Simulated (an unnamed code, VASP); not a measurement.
**NiGe: VASP beside the unnamed code**

```
CELL_PARAMETERS angstrom
5.31165 0.00000 0.00000
0.00000 3.43967 0.00000
0.00000 0.00000 5.73893
ATOMIC_POSITIONS crystal
Ni 0.99300 0.75000 0.18891
Ni 0.00700 0.25000 0.81109
Ni 0.50700 0.25000 0.68891
Ni 0.49300 0.75000 0.31109
Ge 0.81160 0.75000 0.58838
Ge 0.18840 0.25000 0.41162
Ge 0.68840 0.25000 0.08838
Ge 0.31160 0.75000 0.91162
```

Alike in both runs: functional PBEsol; k mesh 8 × 10 × 6; occupations gaussian, width 0.1 eV; no spin polarisation.

The unnamed code relaxed the structure, and its values are those at the end. VASP's run is a single point on that final structure, the one shown.

```csv
,VASP,unnamed code
version,VASP 6.6.1,unnamed code
potentials or method,"VASP PAW PBE potentials, release 64 (Ni, Ge_d)","scalar-relativistic, plane waves, PAW"
plane-wave cutoff (eV),520,420
valence electrons in the cell,96,128
```

|  | VASP | unnamed code | unnamed code less VASP |
| --- | --- | --- | --- |
| gap on the k mesh at the Fermi level (eV) | none | none | - |
| pressure (GPa) | 0.2 | 0.0 | -0.19 |

VASP's potentials were made for PBE, not for PBEsol. A gap of «none» marks a metal or a gap that the smearing closes. VASP's potentials hold 96 valence electrons a cell and the unnamed code's 128, so a difference there can come from the potentials and not from the codes.

Run times:

- unnamed code: 11 min of wall time on 1 thread of an Arm Neoverse V1, started by `dft run input.yaml --threads 1 --pin off --max-ram 3072MiB --backend cpu --events-out ev --progress --plain --runs-dir out`.

Each run was timed once on a shared host, so it is rough. The unnamed code's time covers its whole relaxation, of 8 steps. The unnamed code was a development build. These times show the scale of the cost.
